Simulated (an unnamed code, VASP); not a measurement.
**Two plane-wave programs on Li2Se**

The input POSCAR:

```
Li2Se
1.0
    0.0000000000      2.9934588658      2.9934588658
    2.9934588658      0.0000000000      2.9934588658
    2.9934588658      2.9934588658      0.0000000000
Li Se
2 1
Direct
    0.2500000000      0.2500000000      0.2500000000
    0.7500000000      0.7500000000      0.7500000000
    0.0000000000      0.0000000000      0.0000000000
```

INCAR.step1

```
SYSTEM = Li2Se
PREC = Accurate
ENCUT = 830
ISMEAR = 1
SIGMA = 0.2
LREAL = .False.
LASPH = .True.
NELM = 120
NBANDS = 13
GGA = PE
ALGO = Normal
EDIFF = 1E-5
LWAVE = .True.
LCHARG = .False.
GGA_COMPAT = .False.
```

Contents of INCAR.step2:

```
SYSTEM = Li2Se
PREC = Accurate
ENCUT = 830
EDIFF = 1E-6
ISMEAR = 1
SIGMA = 0.2
LREAL = .False.
LASPH = .True.
NELM = 120
ALGO = Normal
ISIF = 2
LWAVE = .False.
LCHARG = .False.
METAGGA = R2SCAN
LMIXTAU = .True.
NBANDS = 13
ISTART = 1
GGA_COMPAT = .False.
```

Contents of KPOINTS:

```
regular mesh
0
Gamma
  6 6 6
  0 0 0
```

Input for the unnamed code:

```yaml
crystal:
  lattice:
    - [0.0, 2.9934588658, 2.9934588658]
    - [2.9934588658, 0.0, 2.9934588658]
    - [2.9934588658, 2.9934588658, 0.0]
  atoms:
    - { symbol: Li, position: [0.25, 0.25, 0.25] }
    - { symbol: Li, position: [0.75, 0.75, 0.75] }
    - { symbol: Se, position: [0.0, 0.0, 0.0] }
kpoints:
  mp_grid: { grid: [6, 6, 6] }
hamiltonian:
  xc: r2scan
scf:
  occupations: { method: methfessel_paxton, width: 0.2 }
  n_extra_bands: 4
output:
  forces: true
  stress: true
  eigenvalues: true
```

Alike in both runs: task single point; functional r2SCAN; k mesh 6 × 6 × 6; occupations methfessel-paxton of order 1, width 0.2 eV; no spin polarisation.

|  | VASP | unnamed code |
| --- | --- | --- |
| version | VASP 6.6.1 | unnamed code |
| potentials or method | VASP PAW PBE potentials, release 64 (Li_sv, Se) | plane waves |
| plane-wave cutoff (eV) | 830 | 500 |
| valence electrons in the cell | 12 | 22 |

```csv
,VASP,unnamed code,unnamed code less VASP
gap on the k mesh at the Fermi level (eV),3.46,3.48,+0.021
pressure (GPa),-0.2,0.0,+0.14
```

VASP's potentials were made for PBE, not for r2SCAN. The functional is the same, so the differences come from potentials, cutoffs and numerics. VASP's potentials hold 12 valence electrons a cell and the unnamed code's 22, so a difference there can come from the potentials and not from the codes.

Cost of the runs:

|  | unnamed code | VASP |
| --- | --- | --- |
| wall time | 0.92 s | not given |
| run on | 4 threads | 1 core |
| processor | Arm Neoverse V2 | AMD EPYC 9R45 (Zen 5) |
| launch command | `dft run input.yaml --threads 4 --pin off --max-ram 3686MiB --backend cpu --events-out ev --progress --plain --runs-dir out` | `mpirun -np 1 vasp_std > vasp.out` |

Each run was timed once on a shared host, so it is rough. A time includes anything else that the run computed. The unnamed code was a development build. These times show the scale of the cost.
